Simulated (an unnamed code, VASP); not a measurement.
# One calculation of Bi2Te2O, two programs

```
Bi Te O
1.0
    -4.39155    4.65565    0.01390
     4.40694    4.66804    0.01382
     2.19755   -2.35387   -8.54205
Bi Te O
4 4 2
Direct
  0.10062 0.98849 0.22486
  0.60034 0.48842 0.22472
  0.37734 0.48957 0.77617
  0.87772 0.98957 0.77612
  0.38143 0.06768 0.63289
  0.88128 0.56776 0.63288
  0.74736 0.06703 0.36675
  0.24742 0.56701 0.36682
  0.89385 0.88704 0.99941
  0.39265 0.38742 0.99939
```

Change from the starting cell: cell x2, atoms moved at random (sigma 0.15 Å) and cell strained at random (1.5 %), then relaxed without symmetry.

Alike in both runs: functional PBE; k mesh 2 × 2 × 2; occupations gaussian, width 0.1 eV; no spin polarisation.

The unnamed code relaxed the structure, and its values are those at the end. VASP's run is a single point on that final structure, the one shown.

|  | VASP | unnamed code |
| --- | --- | --- |
| version | VASP 6.6.1 | unnamed code |
| potentials or method | VASP PAW PBE potentials, release 64 (Bi_d, Te, O) | scalar-relativistic, plane waves, PAW |
| plane-wave cutoff (eV) | 520 | 420 |
| valence electrons in the cell | 96 | 136 |

The unnamed code gave:

| Property | Result |
| --- | --- |
| gap on the k mesh at the Fermi level (eV) | 0.92 |
| least direct gap on the mesh (eV) | 0.92 |
| pressure (GPa) | 0.0 |
| rms of the force components (eV/Å) | 0.013 |

Which values does VASP return?

gap on the k mesh at the Fermi level (eV): 0.92; least direct gap on the mesh (eV): 0.92; pressure (GPa): 0.0; rms of the force components (eV/Å): 0.023.

VASP's potentials hold 96 valence electrons a cell and the unnamed code's 136, so a difference there can come from the potentials and not from the codes.

The k mesh is coarse, so the values compare programs but aren't converged. Spin-orbit coupling is off throughout.

Cost of the runs:

- unnamed code: 205 s of wall time on 1 thread of an Intel Xeon 6975P-C (Granite Rapids), started by `dft run input.yaml --threads 1 --pin off --max-ram 2560MiB --backend cpu --events-out ev --progress --plain --runs-dir out`.

Each run was timed once on a host shared with other jobs, which can slow it. The unnamed code's time covers its whole relaxation, of 24 steps. The unnamed code was a development build. These times show the scale of the cost.
